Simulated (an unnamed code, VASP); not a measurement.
One calculation of BaYTi2O5, two programs

```xyz
9
Lattice="4.0366 0.0000 0.0000 0.0000 4.0216 0.0000 0.0000 0.0000 7.7700" Properties=species:S:1:pos:R:3 pbc="T T T"
Y     0.0000    0.0000    3.8850
Ba    0.0000    0.0000    0.0000
Ti    2.0183    2.0108    2.0524
Ti    2.0183    2.0108    5.7176
O     2.0183    2.0108    0.0000
O     2.0183    0.0000    2.4398
O     2.0183    0.0000    5.3302
O     0.0000    2.0108    2.4281
O     0.0000    2.0108    5.3419
```

Alike in both runs: task single point; functional r2SCAN; k mesh 6 × 6 × 4; occupations gaussian, width 0.0181 eV; no spin polarisation.

```csv
,VASP,unnamed code
version,VASP 6.6.1,unnamed code
potentials or method,"VASP PAW PBE potentials, release 64 (Y_sv, Ba_sv, Ti_sv, O)",PAW plane waves
plane-wave cutoff (eV),520,500
valence electrons in the cell,75,75
```

```csv
,VASP,unnamed code,unnamed code less VASP
pressure (GPa),-9.7,-10.7,-0.97
"traceless stress, the component that is largest in VASP (GPa)",1.30,1.48,+0.172
rms of the force components (eV/Å),0.732,0.725,-0.0069
```

VASP's potentials were made for PBE, not for r2SCAN. Atom by atom the forces differ by 0.019 eV/Å (rms over components). With one functional, cell and mesh, what is left measures potentials, basis and numerics.

Neither program's run includes spin-orbit coupling.
